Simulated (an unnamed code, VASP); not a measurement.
# Si5CN8 in VASP and in the unnamed code

The input POSCAR:

```
Si5CN8
1.0
    7.4235539307      0.0000000000      0.0290457432
    0.0000000000      2.8508246476      0.0000000000
   -3.6866276823      0.0000000000      6.4101722553
Si C N
5 1 8
Direct
    0.5898088958      0.5000000000      0.8276431059
    0.8223570418      0.0000000000      0.2330424979
    0.7851568776      0.0000000000      0.6037710170
    0.2263451710      0.5000000000      0.4080063357
    0.3965598530      0.0000000000      0.1588515194
    0.1941528665      0.5000000000      0.7746667132
    0.3208686344      0.5000000000      0.6757189526
    0.6597471255      0.0000000000      0.3329497692
    0.7085361500      0.5000000000      0.6782493909
    0.6628042940      0.0000000000      0.9705292156
    0.0551331858      0.0000000000      0.7092953518
    0.9651196060      0.5000000000      0.2973302960
    0.2968936943      0.0000000000      0.3279145769
    0.3165166042      0.5000000000      0.0020312578
```

The input INCAR.step1:

```
SYSTEM = Si5CN8
PREC = Accurate ; ENCUT = 660
ISMEAR = 0 ; SIGMA = 0.01
LREAL = .False. ; LASPH = .True.
NELM = 120 ; NBANDS = 45
GGA = PE ; ALGO = Normal
EDIFF = 1E-5 ; LWAVE = .True.
LCHARG = .False. ; GGA_COMPAT = .False.
```

INCAR.step2

```
SYSTEM = Si5CN8
PREC = Accurate ; ENCUT = 660
EDIFF = 1E-6 ; ISMEAR = 0
SIGMA = 0.01 ; LREAL = .False.
LASPH = .True. ; NELM = 120
ALGO = Normal ; ISIF = 2
LWAVE = .False. ; LCHARG = .False.
METAGGA = R2SCAN ; LMIXTAU = .True.
NBANDS = 45 ; ISTART = 1
GGA_COMPAT = .False.
```

The input KPOINTS:

```
Automatic mesh
0
Gamma
  4 10 4
  0 0 0
```

Input for the unnamed code:

```yaml
crystal:
  lattice:
    - [7.4235539307, 0.0, 0.0290457432]
    - [0.0, 2.8508246476, 0.0]
    - [-3.6866276823, 0.0, 6.4101722553]
  atoms:
    - { symbol: Si, position: [0.5898088958, 0.5, 0.8276431059] }
    - { symbol: Si, position: [0.8223570418, 0.0, 0.2330424979] }
    - { symbol: Si, position: [0.7851568776, 0.0, 0.603771017] }
    - { symbol: Si, position: [0.226345171, 0.5, 0.4080063357] }
    - { symbol: C, position: [0.1941528665, 0.5, 0.7746667132] }
    - { symbol: Si, position: [0.396559853, 0.0, 0.1588515194] }
    - { symbol: "N", position: [0.3208686344, 0.5, 0.6757189526] }
    - { symbol: "N", position: [0.6597471255, 0.0, 0.3329497692] }
    - { symbol: "N", position: [0.70853615, 0.5, 0.6782493909] }
    - { symbol: "N", position: [0.662804294, 0.0, 0.9705292156] }
    - { symbol: "N", position: [0.0551331858, 0.0, 0.7092953518] }
    - { symbol: "N", position: [0.965119606, 0.5, 0.297330296] }
    - { symbol: "N", position: [0.2968936943, 0.0, 0.3279145769] }
    - { symbol: "N", position: [0.3165166042, 0.5, 0.0020312578] }
kpoints:
  mp_grid: { grid: [4, 10, 4] }
  band_path:
    path:
      - [0.0, 0.0, 0.0]
      - [0.0, -0.5, 0.0]
      - [0.5, -0.5, 0.0]
      - [0.5, 0.0, 0.0]
      - [0.5, 0.0, -0.5]
      - [0.5, -0.5, -0.5]
      - [0.0, -0.5, -0.5]
      - [0.0, 0.0, -0.5]
      - [0.0, 0.166667, 0.0]
      - [-0.002604, 0.0, 0.0]
      - [0.0, -0.05, 0.0]
    npoints: 1
hamiltonian:
  xc: r2scan
scf:
  occupations: { method: fixed }
  n_extra_bands: 7
output:
  forces: true
  stress: true
  eigenvalues: true
```

Alike in both runs: task single point; functional r2SCAN; k mesh 4 × 10 × 4; no spin polarisation.

|  | VASP | unnamed code |
| --- | --- | --- |
| version | VASP 6.6.1 | unnamed code |
| potentials or method | VASP PAW PBE potentials, release 64 (Si, C, N) | plane waves, PAW |
| plane-wave cutoff (eV) | 660 | 500 |
| occupations | gaussian, width 0.01 eV | fixed |
| valence electrons in the cell | 64 | 64 |

|  | VASP | unnamed code | unnamed code less VASP |
| --- | --- | --- | --- |
| gap on the k mesh at the Fermi level (eV) | 2.34 | 2.35 | +0.005 |
| pressure (GPa) | 0.0 | 0.0 | -0.03 |
| rms of the force components (eV/Å) | 0.023 | 0.001 | -0.0215 |

VASP's potentials were made for PBE, not for r2SCAN.

Cost of the runs:

|  | VASP | unnamed code |
| --- | --- | --- |
| wall time | not given | 11 s |
| run on | 1 core | 2 threads |
| processor | virtual AMD Turin | AMD EPYC 7R13 (Zen 3) |
| GPUs | none | 1 NVIDIA H100 GPU |
| launch command | `mpirun -np 1 vasp_std > vasp.out` | not recorded |

Each run was timed once on a shared host, so it is rough. A time includes anything else that the run computed. The unnamed code was a development build.
